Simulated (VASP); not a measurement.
## CaB2: single point with revPBE+D3(BJ)

The system is CaB2.

```
CELL_PARAMETERS angstrom
3.17591 0.00000 0.00000
-1.58795 2.75041 0.00000
0.00000 0.00000 4.01558
ATOMIC_POSITIONS crystal
Ca 0.00000 0.00000 0.00000
B 0.33333 0.66667 0.50000
B 0.66667 0.33333 0.50000
```

```
Program             : VASP 6.6.1
Task                : single point
Functional          : revPBE
Dispersion          : D3(BJ)
Potentials or basis : VASP PAW PBE potentials, release 64 (Ca_sv, B)
Cutoff              : 500 eV
k mesh              : 11 × 11 × 7
Occupations         : fermi-dirac, width 0.05 eV
Spin                : no spin polarisation
```

* Pressure: 0.3 GPa
* Band gap on the k mesh: zero (bands 8 and 9 overlap by 1.60 eV)
* Dispersion energy per atom: -0.564 eV

Stress tensor (GPa, compression positive):
```
0.21 0.00 0.00
0.00 0.21 0.00
0.00 0.00 0.47
```

Levels at points of the mesh, in eV from the Fermi level:
| k point | band 5 | band 6 | band 7 | band 8 | band 9 | band 10 | band 11 | band 12 |
| --- | --- | --- | --- | --- | --- | --- | --- | --- |
| (0.00, 0.00, 0.00) | -10.62 | -1.80 | 0.41 | 0.41 | 0.48 | 5.60 | 5.60 | 6.47 |

It took 22 s on 1 thread of Intel Xeon 8481C, with other jobs on the host, peak memory 0.17 GiB.

Caveat: the PAW data sets were made with another functional, which shifts forces and pressure a little.
